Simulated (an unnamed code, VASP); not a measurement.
One calculation of Ca, two programs

File INCAR:

```
PREC     = Accurate       # precision mode
ENCUT    = 520            # plane-wave cutoff, eV
EDIFF    = 1E-8           # SCF threshold, eV
ISMEAR   = -1             # smearing method
SIGMA    = 0.08           # smearing width, eV
LREAL    = False          # projectors in reciprocal space
LASPH    = True           # aspherical terms in the spheres
NELM     = 80             # most SCF steps
ALGO     = Normal         # electronic algorithm
ISIF     = 2              # what is computed and relaxed
LWAVE    = False          # write WAVECAR
LCHARG   = False          # write CHGCAR
GGA      = PE             # functional
LEFG     = True         
NBANDS   = 11             # bands
```

File KPOINTS:

```
regular mesh
0
Gamma
  13 13 13
```

POSCAR

```
Ca
1.0
   -2.1460735952      2.1460735952      2.1460735952
    2.1460735952     -2.1460735952      2.1460735952
    2.1460735952      2.1460735952     -2.1460735952
Ca
1
Direct
    0.0000000000      0.0000000000      0.0000000000
```

Input for the unnamed code:

```yaml
crystal:
  lattice:
    - [-2.1460735952, 2.1460735952, 2.1460735952]
    - [2.1460735952, -2.1460735952, 2.1460735952]
    - [2.1460735952, 2.1460735952, -2.1460735952]
  atoms:
    - { symbol: Ca, position: [0.0, 0.0, 0.0] }
kpoints:
  mp_grid: { grid: [13, 13, 13] }
scf:
  occupations: { method: fermi_dirac, width: 0.08 }
hamiltonian:
  xc: pbe
  pseudopotentials: { kind: paw }
output:
  forces: true
  stress: true
  eigenvalues: true
  efg: { contact_densities: true }
```

Change from the starting cell: volume scaled by 0.9405, PAW files.

Alike in both runs: task electric field gradients; functional PBE; k mesh 13 × 13 × 13; occupations fermi-dirac, width 0.08 eV; no spin polarisation.

```csv
,VASP,unnamed code
version,VASP 6.6.1,unnamed code
potentials or method,"VASP PAW PBE potentials, release 64 (Ca_sv)","PAW with the unnamed code's default frozen-core files, scalar-relativistic"
plane-wave cutoff (eV),520,420
valence electrons in the cell,10,10
```

|  | VASP | unnamed code | unnamed code less VASP |
| --- | --- | --- | --- |
| pressure (GPa) | 1.2 | 1.2 | -0.01 |

The functional is the same, so the differences come from potentials, cutoffs and numerics.
